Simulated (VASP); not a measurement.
Set up this calculation in VASP 6.6.1, as the native input.

```
Task                   : relaxation of cell and atoms
Functional             : PBEsol
Potentials or basis    : VASP PAW PBE potentials, release 64 (P)
Cutoff                 : 500 eV
k mesh                 : 6 × 8 × 1
Occupations            : fermi-dirac, width 0.02 eV
Spin                   : no spin polarisation
Dipole correction      : yes
Further INCAR settings : ALGO = Normal; EDIFF = 1e-07; NELMDL = -8; IBRION = 2; EDIFFG = -0.005; NSW = 80; ISIF = 3
```

The structure of P lies in POSCAR:

```
P
1.0
    4.6269987516      0.0000000000      0.0000000000
    0.0000000000      3.3037716467      0.0000000000
    0.0000000000      0.0000000000     27.8195791164
P
4
Direct
    0.0889205823      0.0000000000      0.3793418306
    0.4110794177      0.5000000000      0.3793418306
    0.5889205823      0.5000000000      0.3036303999
    0.9110794177      0.0000000000      0.3036303999
```

The input as run:

INCAR

```
ALGO = Normal ; DIPOL = 0.5 0.5 0.341
EDIFF = 1E-7 ; EDIFFG = -0.005
ENCUT = 500 ; GGA = PS
GGA_COMPAT = F ; IBRION = 2
IDIPOL = 3 ; ISIF = 3
ISMEAR = -1 ; LASPH = T
LATTICE_CONSTRAINTS = .TRUE. .TRUE. .FALSE. ; LCHARG = F
LDIPOL = T ; LREAL = F
LWAVE = F ; NELM = 120
NELMDL = -8 ; NELMIN = 4
NSW = 80 ; PREC = Accurate
SIGMA = 0.02
```

KPOINTS

```
k-points
0
Gamma
  6 8 1
```

Potentials or basis: VASP PAW PBE potentials, release 64 (P).

Run with:

```console
$ cat potpaw_PBE.64/P/POTCAR > POTCAR
$ mpirun -np 1 vasp_std > vasp.out
```

Results of the run:

| Quantity | Value |
| --- | --- |
| Relaxed cell | a = 4.437 Å, b = 3.284 Å, c = 27.820 Å, α = 90.00°, β = 90.00°, γ = 90.00° |
| Space group after relaxing (to 0.1 Å) | Pmna (No. 53) |
| Energy gained by relaxing | 7.3 meV/atom |
| Ionic steps | 11 |
| Band gap on the k mesh | 0.73 eV |

Caveat: the relaxation moved the vacuum too, so the length across it says nothing of the material.

Wall time 13 min on 1 thread of Intel(R) Xeon(R) Platinum 8559C (Emerald Rapids), with other jobs on the host, peak memory 0.49 GiB.
